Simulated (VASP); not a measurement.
# TeMoS4 (P6/mmm) in VASP: relaxation of cell and atoms with PBE

Aim: the relaxation of cell and atoms of TeMoS4 with PBE.

All numbers are computed with VASP 6.6.1; they aren't measurements. Logs are shortened: lines on timing, memory, paths and dates and some standing lists are left out, and cuts for length are marked.

## (1) The cell of the first run

Symmetry: P6/mmm, No. 191, hexagonal system. Conventional cell: a = 4.427 Å, b = 4.427 Å, c = 9.559 Å, α = 90.00°, β = 90.00°, γ = 120.00°. Te (site symmetry 6/mmm) has 2 S at 2.46 Å within 3.3 Å. Within 3.1 Å of Mo (site symmetry 6/mmm) lie 8 S at 2.32 to 2.56 Å. Within 3.1 Å of S (site symmetry 6mm) lie 1 Mo at 2.32 Å and 1 Te at 2.46 Å. Within 3.5 Å of S (site symmetry -6m2) lie 3 Mo at 2.56 Å and 9 S at 2.56 to 3.45 Å.

The cell was generated, and may not be a known phase.

## (2) Relaxation of cell and atoms, PBE

INCAR

```
SYSTEM = TeMoS4
  PREC = Accurate
  ENCUT = 600
  EDIFF = 1E-7
  ISMEAR = 0
  SIGMA = 0.1
  LREAL = .FALSE.
  LASPH = .TRUE.
  NELM = 100
  ALGO = Normal
  ISIF = 3
  LWAVE = .FALSE.
  LCHARG = .FALSE.
  GGA = PE
  IBRION = 2
  NSW = 100
  EDIFFG = -0.01
```

KPOINTS

```
regular mesh
0
G
  12 12 4
  0 0 0
```

POSCAR

```
TeMoS4
1.0
    4.4269733235      0.0000000000      0.0000000000
   -2.2134866617      3.8338713600      0.0000000000
    0.0000000000      0.0000000000      9.5594570033
Te Mo S
1 1 4
Direct
    0.0000000000      0.0000000000      0.5000000000
    0.0000000000      0.0000000000      0.0000000000
    0.0000000000      0.0000000000      0.2422995731
    0.0000000000      0.0000000000      0.7577004269
    0.3333333333      0.6666666667      0.0000000000
    0.6666666667      0.3333333333      0.0000000000
```

Potentials or basis: VASP PAW PBE potentials, release 64 (Te, Mo_sv, S).

On the command line:

```sh
$ cat potpaw_PBE.64/Te/POTCAR potpaw_PBE.64/Mo_sv/POTCAR potpaw_PBE.64/S/POTCAR > POTCAR
$ mpirun -np 1 vasp_std > vasp.out
```

OUTCAR:

```text
SYSTEM = TeMoS4
   PREC = Accurate
   ENCUT = 600
   EDIFF = 1E-7
   ISMEAR = 0
   LREAL = .FALSE.
   LASPH = .TRUE.
   NELM = 100
   ISIF = 3
   GGA = PE
   IBRION = 2
   NSW = 100
   EDIFFG = -0.01

 ion  position               nearest neighbor table
   1  0.000  0.000  0.500-   3 2.46   4 2.46
   2  0.000  0.000  0.000-   3 2.32   4 2.32   5 2.56   6 2.56   5 2.56   6 2.56   6 2.56   5 2.56

   3  0.000  0.000  0.242-   2 2.32   1 2.46
   4  0.000  0.000  0.758-   2 2.32   1 2.46
   5  0.333  0.667  0.000-   2 2.56   6 2.56   6 2.56   2 2.56   2 2.56   6 2.56
   6  0.667  0.333  0.000-   2 2.56   5 2.56   5 2.56   2 2.56   2 2.56   5 2.56

  LATTYP: Found a hexagonal cell.
 ALAT       =     4.4269733235
 C/A-ratio  =     2.1593662994

  Lattice vectors:

 A1 = (   4.4269733235,   0.0000000000,   0.0000000000)
 A2 = (  -2.2134866617,   3.8338713600,   0.0000000000)
 A3 = (   0.0000000000,   0.0000000000,   9.5594570033)

Analysis of symmetry for initial positions (statically):
=====================================================================
 Subroutine PRICEL returns:
 Original cell was already a primitive cell.

 Routine SETGRP: Setting up the symmetry group for a
 hexagonal supercell.

 Subroutine GETGRP returns: Found 24 space group operations
 (whereof 24 operations were pure point group operations)
 out of a pool of 24 trial point group operations.

The static configuration has the point symmetry D_6h.

Analysis of symmetry for dynamics (positions and initial velocities):
=====================================================================
 Subroutine PRICEL returns:
 Original cell was already a primitive cell.

 Routine SETGRP: Setting up the symmetry group for a
 hexagonal supercell.

 Subroutine GETGRP returns: Found 24 space group operations
 (whereof 24 operations were pure point group operations)
 out of a pool of 24 trial point group operations.

The dynamic configuration has the point symmetry D_6h.

 Subroutine INISYM returns: Found 24 space group operations
 (whereof 24 operations are pure point group operations),
 and found     1 'primitive' translations

----------------------------------------------------------------------------------------

                                     Primitive cell

  volume of cell :     162.2474

  direct lattice vectors                    reciprocal lattice vectors
     4.426973324  0.000000000  0.000000000     0.225887966  0.130416478  0.000000000
    -2.213486662  3.833871360  0.000000000     0.000000000  0.260832956  0.000000000
     0.000000000  0.000000000  9.559457003     0.000000000  0.000000000  0.104608452

  length of vectors
     4.426973324  4.426973323  9.559457003     0.260832956  0.260832956  0.104608452

  position of ions in fractional coordinates (direct lattice)
     0.000000000  0.000000000  0.500000000
     0.000000000  0.000000000  0.000000000
     0.000000000  0.000000000  0.242299573
     0.000000000  0.000000000  0.757700427
     0.333333333  0.666666667  0.000000000
     0.666666667  0.333333333  0.000000000

  ion indices of the primitive-cell ions
   primitive index   ion index
                 1           1
                 2           2
                 3           3
                 4           4
                 5           5
                 6           6

----------------------------------------------------------------------------------------

 KPOINTS: regular mesh

Automatic generation of k-mesh.
 Grid dimensions read from file:
 generate k-points for:   12   12    4

 Generating k-lattice:

  Cartesian coordinates                     Fractional coordinates (reciprocal lattice)
     0.018823997  0.010868040  0.000000000     0.083333333  0.000000000  0.000000000
     0.000000000  0.021736080  0.000000000     0.000000000  0.083333333  0.000000000
     0.000000000  0.000000000  0.026152113     0.000000000  0.000000000  0.250000000

  Length of vectors
     0.021736080  0.021736080  0.026152113

  Shift w.r.t. Gamma in fractional coordinates (k-lattice)
     0.000000000  0.000000000  0.000000000

 Subroutine IBZKPT returns following result:
 ===========================================

 Found     57 irreducible k-points:

 Following reciprocal coordinates:
            Coordinates               Weight
  0.000000  0.000000  0.000000      1.000000
  0.083333  0.000000  0.000000      6.000000
  0.166667  0.000000  0.000000      6.000000
  0.250000  0.000000  0.000000      6.000000
  0.333333  0.000000  0.000000      6.000000
  0.416667  0.000000  0.000000      6.000000
[... 16 lines left out ...]
  0.250000  0.000000  0.250000     12.000000
  0.333333  0.000000  0.250000     12.000000
 [... further k-points ...]
   k-points           NKPTS =     57   k-points in BZ     NKDIM =     57   number of bands    NBANDS=     26
   number of dos      NEDOS =    301   number of ions     NIONS =      6
   total plane-waves  NPLWV = 103680
   dimension x,y,z NGX =    36 NGY =   36 NGZ =   80
   dimension x,y,z NGXF=    72 NGYF=   72 NGZF=  160
   ions per type =               1   1   4
   NGX,Y,Z   is equivalent  to a cutoff of  13.52, 13.52, 13.91 a.u.
   NGXF,Y,Z  is equivalent  to a cutoff of  27.04, 27.04, 27.83 a.u.
 SYSTEM =  TeMoS4
   PREC   = accura    normal or accurate (medium, high low for compatibility)
   ISTART =      0    job   : 0-new  1-cont  2-samecut
   ICHARG =      2    charge: 1-file 2-atom 10-const
   ISPIN  =      1    spin polarized calculation?
   LNONCOLLINEAR =      F non collinear calculations
   LSORBIT =      F    spin-orbit coupling
   LASPH  =      T    aspherical Exc in radial PAW
   ENCUT  =  600.0 eV  44.10 Ry    6.64 a.u.   8.84  8.84 19.09*2*pi/ulx,y,z
   NELM   =    100;   NELMIN=  2; NELMDL= -5     # of ELM steps
   EDIFF  = 0.1E-06   stopping-criterion for ELM
   LREAL  =      F    real-space projection
   EDIFFG = -.1E-01   stopping-criterion for IOM
   NSW    =    100    number of steps for IOM
   IBRION =      2    ionic relax: 0-MD 1-quasi-New 2-CG
   NFREE  =      1    steps in history (QN), initial steepest desc. (CG)
   ISIF   =      3    stress and relaxation
   ISYM   =      2    0-nonsym 1-usesym 2-fastsym
   POTIM  = 0.5000    time-step for ionic-motion
   TEBEG  =    0.0;   TEEND  =   0.0 temperature during run
   PSTRESS=    0.0 pullay stress
   NELECT =      44.0000    total number of electrons
   NUPDOWN=      -1.0000    fix difference up-down
   EMIN   =  10.00;   EMAX   =-10.00  energy-range for DOS
   EFERMI =   0.00;   METHOD = LEGACY
   ISMEAR =     0;   SIGMA  =   0.10  broadening in eV -4-tet -1-fermi 0-gaus
   EFERMI_NEDOS =   21; number of points for ismear=-14 and -15
   IALGO  =     38    algorithm
   IMIX   =      4    mixing-type and parameters
     AMIX     =   0.40;   BMIX     =  1.00
     AMIX_MAG =   1.60;   BMIX_MAG =  1.00
  volume/ion in A,a.u.               =      27.04       182.48
  Fermi-wavevector in a.u.,A,eV,Ry     =   1.059660  2.002467 15.277698  1.122879
  Thomas-Fermi vector in A             =   2.195013
   LORBIT       =      0    0 simple, 1 ext, 2 COOP (PROOUT), +10 PAW based schemes
   GGA     = PE    functional components
   LHFCALC =     F    Hartree Fock is set to
   AEXX    =    0.0000 exact exchange contribution
   IVDW    =     0    specifies the selected vdW correction
   LEPSILON=     F    determine dielectric tensor
   LRPA    =     F    only Hartree local field effects (RPA)
 conjugate gradient relaxation of ions
 non-spin polarized calculation
 Gauss-broadening in eV      SIGMA  =   0.10
  energy-cutoff  :      600.00
  volume of cell :      162.25
 maximum number of plane-waves:      5463
 NGX is ok and might be reduce to    36

--------------------------------------- Ionic step        1  -------------------------------------------

 number of electron      43.9999997 magnetization

 Free energy of the ion-electron system (eV)
  ---------------------------------------------------
  ext. energy  EPLUGINS =         0.00000000
  ---------------------------------------------------
  free energy    TOTEN  =       -29.40186308 eV

  energy without entropy =      -29.36283902  energy(sigma->0) =      -29.38235105

------------------------ aborting loop because EDIFF is reached ----------------------------------------

  FORCE on cell =-STRESS in cart. coord.  units (eV):
  Direction    XX          YY          ZZ          XY          YZ          ZX
  --------------------------------------------------------------------------------------
  -------------------------------------------------------------------------------------
  Total       -0.0509392     -0.0509392     -0.4362959     -0.0000000      0.0000000     -0.0000000
  in kB       -0.5030197     -0.5030197     -4.3083807     -0.0000000      0.0000000     -0.0000000
  external PRESSURE =      -1.7714734 kB  Pullay stress =       0.0000000 kB
[... 145 lines left out ...]
  energy  without entropy=      -29.3633768558  energy(sigma->0) =      -29.38282415

--------------------------------------- Ionic step        5  -------------------------------------------

 number of electron      43.9999997 magnetization

 Free energy of the ion-electron system (eV)
  ---------------------------------------------------
  ext. energy  EPLUGINS =         0.00000000
  ---------------------------------------------------
  free energy    TOTEN  =       -29.40230879 eV

  energy without entropy =      -29.36337865  energy(sigma->0) =      -29.38284372

 E-fermi :   3.2851     XC(G=0):  -8.6168

 val. band max:        3.2839219663   @ k =   0.3333   0.2500   0.2500
 cond. band min:       3.2853026056   @ k =   0.3333   0.3333   0.2500
 fundamental gap:      0.0013806392
 Fermi energy:         3.2851249149

 k-point     1 :       0.0000    0.0000    0.0000
  band No.  band energies     occupation
      1     -58.3309      2.00000
      2     -32.5449      2.00000
      3     -32.3489      2.00000
      4     -32.3489      2.00000
      5     -11.7721      2.00000
      6      -9.8939      2.00000
[... 685 lines left out ...]
     25       4.6157      0.00000
     26       5.5685      0.00000

 [... further k-points ...]

------------------------ aborting loop because EDIFF is reached ----------------------------------------

  FORCE on cell =-STRESS in cart. coord.  units (eV):
  Direction    XX          YY          ZZ          XY          YZ          ZX
  --------------------------------------------------------------------------------------
  -------------------------------------------------------------------------------------
  Total       -0.0071067     -0.0071067      0.0041052     -0.0000000      0.0000000      0.0000000
  in kB       -0.0703171     -0.0703171      0.0406188     -0.0000000      0.0000000      0.0000000
  external PRESSURE =      -0.0333385 kB  Pullay stress =       0.0000000 kB
[... 21 lines left out ...]
  FREE ENERGIE OF THE ION-ELECTRON SYSTEM (eV)
  ---------------------------------------------------
  free  energy   TOTEN  =       -29.4023087941 eV

  energy  without entropy=      -29.3633786465  energy(sigma->0) =      -29.38284372

 reached required accuracy - stopping structural energy minimisation
```

Wall time 8.8 min (1 thread of Intel Xeon 6975P-C (Granite Rapids), shared host); peak memory 0.53 GiB.

What came out:

```
Free energy                           : -29.4023 eV
Relaxed volume                        : 26.99 Å³/atom
Relaxed cell                          : a = 4.426 Å, b = 4.426 Å, c = 9.543 Å, α = 90.00°, β = 90.00°, γ = 120.00°
Space group after relaxing (to 0.1 Å) : P6/mmm (No. 191)
Energy gained by relaxing             : 0.1 meV/atom
Ionic steps                           : 5
Pressure after relaxing               : 0.0 GPa
Largest force after relaxing          : 0.006 eV/Å
Band gap on the k mesh                : zero (bands 22 and 23 overlap by 0.90 eV)
```

Forces in eV/Å, atoms in the order of the input:
```
Te   0.000  0.000  0.000
Mo   0.000  0.000  0.000
S    0.000  0.000  0.006
S    0.000  0.000 -0.006
S    0.000  0.000  0.000
S    0.000  0.000  0.000
```

Step by step:
| step | energy change (eV) | largest force (eV/Å) | pressure (GPa) | volume (Å³) |
| --- | --- | --- | --- | --- |
| 1 | 0.0000 | 0.0274 | -0.18 | 162.25 |
| 2 | 0.0000 | 0.0242 | 0.22 | 161.55 |
| 3 | -0.0004 | 0.0261 | 0.02 | 161.90 |
| 4 | -0.0004 | 0.0261 | 0.01 | 161.91 |
| 5 | -0.0004 | 0.0056 | 0.00 | 161.93 |

Final structure:
```
Te Mo S
1.0
     4.42634    0.00000    0.00000
    -2.21317    3.83332    0.00000
     0.00000    0.00000    9.54327
Te Mo S
1 1 4
Direct
  0.00000 0.00000 0.50000
  0.00000 0.00000 0.00000
  0.00000 0.00000 0.24249
  0.00000 0.00000 0.75751
  0.33333 0.66667 0.00000
  0.66667 0.33333 0.00000
```

Caveat: spin-orbit coupling is left out, which moves the levels of the heavy elements.
